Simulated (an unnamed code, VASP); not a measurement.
# One calculation of ZnGe3, two programs

File INCAR:

```
ALGO = Normal
EDIFF = 1E-6
ENCUT = 520
GGA = PE
ISIF = 2
ISMEAR = 0
LASPH = T
LCHARG = F
LREAL = F
LWAVE = F
NBANDS = 35
NELM = 60
PREC = Accurate
SIGMA = 0.1
```

File KPOINTS:

```
k-points
0
Gamma
  4 4 4
```

Contents of POSCAR:

```
ZnGe3
1.0
    4.2891900000      0.0237800000     -0.0311000000
    0.0237800000      4.2856000000     -0.0045300000
   -0.0311000000     -0.0045300000      4.3099900000
Zn Ge
1 3
Direct
    0.0044300000      0.0009700000      0.0081800000
    0.9925041599      0.5000769395      0.5057847187
    0.4958000000      0.9970100000      0.5061200000
    0.5068700000      0.5053100000      0.0008500000
```

Input for the unnamed code:

```yaml
crystal:
  lattice:
    - [4.28919, 0.02378, -0.0311]
    - [0.02378, 4.2856, -0.00453]
    - [-0.0311, -0.00453, 4.30999]
  atoms:
    - { symbol: Zn, position: [0.00443, 0.00097, 0.00818] }
    - { symbol: Ge, position: [0.9925041599068972, 0.5000769394841299, 0.505784718713725] }
    - { symbol: Ge, position: [0.4958, 0.99701, 0.50612] }
    - { symbol: Ge, position: [0.50687, 0.50531, 0.00085] }
basis:
  ecutwfc: 540.0
  xc_grid: 2
kpoints:
  mp_grid:
    grid: [4, 4, 4]
scf:
  convergence:
    dr2_threshold: 1.0e-09
  occupations:
    method: gaussian
    width: 0.1
output:
  forces: true
  stress: true
```

Alike in both runs: task single point; functional PBE; k mesh 4 × 4 × 4; occupations gaussian, width 0.1 eV; no spin polarisation.

|  | VASP | unnamed code |
| --- | --- | --- |
| version | VASP 6.6.1 | unnamed code |
| potentials or method | VASP PAW PBE potentials, release 64 (Zn, Ge_d), cutoff 520 eV | plane waves, PAW |
| valence electrons in the cell | 54 | 54 |

```csv
,VASP,unnamed code,unnamed code less VASP
pressure (GPa),-4.1,-4.1,-0.06
"traceless stress, the component that is largest in VASP (GPa)",0.58,0.58,-0.002
rms of the force components (eV/Å),0.016,0.016,0.0000
```

Atom by atom the forces differ by 0.000 eV/Å (rms over components). The unnamed code's warnings: stress scf threshold loose.

The k mesh is coarse, so the values compare programs but aren't converged.
